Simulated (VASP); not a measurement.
A run of VASP 6.6.1 is set up as follows.

Contents of INCAR:

```
SYSTEM = Mg15Si4Ge4
  ALGO = Normal
  EDIFF = 1E-6
  ENCUT = 520
  GGA = PE
  GGA_COMPAT = .False.
  ISIF = 2
  ISMEAR = -1
  LASPH = .True.
  LCHARG = .True.
  LELF = .True.
  LREAL = .False.
  LVHAR = .True.
  LWAVE = .False.
  NBANDS = 68
  NELECT = 104.0
  NELM = 120
  PREC = Accurate
  SIGMA = 0.05
```

The input KPOINTS:

```
k-points
0
Gamma
  2 2 2
  0 0 0
```

Contents of POSCAR:

```
Mg15Si4Ge4
1.0
   -4.4888990000     -2.5916670000      7.3261030000
    4.4888990000     -2.5916670000      7.3261030000
    0.0000000000      5.1833340000      7.3261030000
Mg Si Ge
15 4 4
Direct
    0.4523354117      0.2947689350      0.3619573195
    0.8946258893      0.8298215798      0.8098057348
    0.1223611838      0.1294676034      0.0803259750
    0.6736359053      0.5838588798      0.5656027061
    0.9331102555      0.8045263867      0.3172621219
    0.6011212421      0.6715616775      0.0898013371
    0.1385922337      0.0845700782      0.5686228978
    0.9835190144      0.3568174558      0.7835894424
    0.3801265708      0.9051773684      0.3027163220
    0.6527363961      0.0724159211      0.6374957374
    0.2839551816      0.5454446917     -0.0191328050
    0.4016702920      0.8814984191      0.8331406010
    0.9431292502      0.4062938257      0.2717662522
    0.2028645408      0.5919577238      0.5433789592
    0.6775384036      0.0774135178      0.0712444889
    0.0279215944     -0.0549717833     -0.0504125495
    0.5917855787      0.4690160533     -0.0360685645
    0.5425914320     -0.0870952684      0.4691564109
    0.1214275572      0.4297882488      0.4041352176
    0.5453155120      0.4930532535      0.4530107578
   -0.0150036068     -0.0037090778      0.4652802526
    0.0458344867      0.4969250547     -0.0671861022
    0.4910502284      0.0363953119     -0.0421807275
```

Potentials or basis: VASP PAW PBE potentials, release 64 (Mg, Si, Ge_d).

The run is started by

```console
$ cat potpaw_PBE.64/Mg/POTCAR potpaw_PBE.64/Si/POTCAR potpaw_PBE.64/Ge_d/POTCAR > POTCAR
$ mpirun -np 1 vasp_std > vasp.out
```

(1) Estimate the largest force.

Results:

(1) 2.503 eV/Å.

Caveat: the k points lie up to 0.43 Å⁻¹ apart; the cell carries a net charge on a neutralising background, which shifts energy and pressure.

Time and hardware: the PBE single point behind this (23 atoms in its input) took 12 min on one MPI rank of virtual AMD Turin. The host was shared with other jobs, which can slow a run.
